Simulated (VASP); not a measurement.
Ti3S, 4 atoms in the cell. The cell holds a slab with vacuum, 4 atoms: a = 2.908 Å, b = 2.908 Å, c = 19.994 Å, α = 90.00°, β = 90.00°, γ = 120.00°. 

```yaml
Program: VASP 6.6.1
Task: relaxation of the atoms
Functional: PBE
Potentials_or_basis: VASP PAW PBE potentials, release 64 (Ti_sv, S)
Cutoff: 450 eV
k_mesh: 9 × 9 × 1
Occupations: gaussian, width 0.1 eV
Spin: no spin polarisation
Dipole_correction: yes
Atoms_held_fixed_from_0: "[0, 1, 2]"
Further_INCAR_settings: ALGO = Normal; EDIFF = 1e-07; NELMDL = -8; IBRION = 2; EDIFFG = -0.025; NSW = 36
Atoms_held_along_some_axes_from_0: atom 3 along a and b
```

Potentials or basis: VASP PAW PBE potentials, release 64 (Ti_sv, S).

Launch:

```bash
$ cat potpaw_PBE.64/Ti_sv/POTCAR potpaw_PBE.64/S/POTCAR > POTCAR
$ mpirun -np 1 vasp_std > vasp.out
```

Hardware: 1 thread of Oxide Virtual Turin-like Processor, on a shared host.

**Question.** How long does it take, and how much memory?

**Answer.** Run time: 4.8 min on 1 thread of Oxide Virtual Turin-like Processor, on a shared host, peak memory 0.2 GiB. Counts: scf iterations 113, k points 12, ion steps 5.
